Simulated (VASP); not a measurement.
**SnO2: single point with PBE**

The system is SnO2, a wire with vacuum.

```
CELL_PARAMETERS angstrom
20.50000 0.00000 0.00000
0.00000 20.80000 0.00000
0.00000 0.00000 3.23807
ATOMIC_POSITIONS crystal
Sn 0.26452 0.50000 0.00000
Sn 0.50000 0.26791 0.00000
Sn 0.50000 0.50000 0.00000
Sn 0.50000 0.73209 0.00000
Sn 0.73548 0.50000 0.00000
Sn 0.38226 0.38396 0.50000
Sn 0.38226 0.61604 0.50000
Sn 0.61774 0.38396 0.50000
Sn 0.61774 0.61604 0.50000
O 0.33670 0.33906 0.00000
O 0.33670 0.57115 0.00000
O 0.57219 0.33906 0.00000
O 0.57219 0.57115 0.00000
O 0.31007 0.45510 0.50000
O 0.54556 0.22301 0.50000
O 0.54556 0.45510 0.50000
O 0.54556 0.68719 0.50000
O 0.78104 0.45510 0.50000
O 0.42781 0.42885 0.00000
O 0.42781 0.66094 0.00000
O 0.66330 0.42885 0.00000
O 0.66330 0.66094 0.00000
O 0.21896 0.54490 0.50000
O 0.45444 0.31281 0.50000
O 0.45444 0.54490 0.50000
O 0.45444 0.77699 0.50000
O 0.68993 0.54490 0.50000
```

```json
{
  "Program": "VASP 6.6.1",
  "Task": "single point",
  "Functional": "PBE",
  "Potentials or basis": "VASP PAW PBE potentials, release 64 (Sn_d, O)",
  "Cutoff": "520 eV",
  "k mesh": "1 × 1 × 10",
  "Occupations": "gaussian, width 0.05 eV",
  "Spin": "no spin polarisation"
}
```

- Largest force: 2.404 eV/Å
- Band gap on the k mesh: 0.05 eV (least direct gap 0.15 eV)

Forces on the atoms (eV/Å):
```
Sn  -0.797  1.286  0.000
Sn   1.297 -0.797  0.000
Sn   0.000  0.000  0.000
Sn  -1.297  0.797  0.000
Sn   0.797 -1.286  0.000
Sn  -1.703 -1.697  0.000
Sn   1.557 -1.546  0.000
Sn  -1.557  1.546  0.000
Sn   1.703  1.697  0.000
O    0.644  0.640  0.000
O    0.137  1.224  0.000
O    1.227  0.134  0.000
O   -0.966 -0.967  0.000
O   -0.441  0.060  0.000
O   -1.092  0.206  0.000
O    0.596 -0.593  0.000
O   -0.060  0.441  0.000
O   -0.205  1.093  0.000
O    0.966  0.967  0.000
O   -1.227 -0.134  0.000
O   -0.137 -1.224  0.000
O   -0.644 -0.640  0.000
O    0.205 -1.093  0.000
O    0.060 -0.441  0.000
O   -0.596  0.593  0.000
O    1.092 -0.206  0.000
O    0.441 -0.060  0.000
```

Levels at points of the mesh, in eV from the valence-band top:
| k point | band 114 | band 115 | band 116 | band 117 | band 118 | band 119 | band 120 | band 121 |
| --- | --- | --- | --- | --- | --- | --- | --- | --- |
| (0.00, 0.00, 0.00) | -0.41 | -0.41 | -0.21 | -0.10 | 0.05 | 0.30 | 1.25 | 1.43 |
| (0.00, 0.00, 0.50) | -0.38 | -0.20 | -0.02 | -0.01 | 1.52 | 1.52 | 2.76 | 2.77 |

Run time: 4.4 min on 1 × NVIDIA H100 80GB with 1 thread of AMD EPYC 7R13 Processor (Zen 3), on a shared host, peak memory 2.2 GiB.

Caveat: the smearing spreads over this small gap; semilocal functionals underestimate gaps, and a narrow one can read as zero; spin-orbit coupling is left out, which moves the levels of the heavy elements.
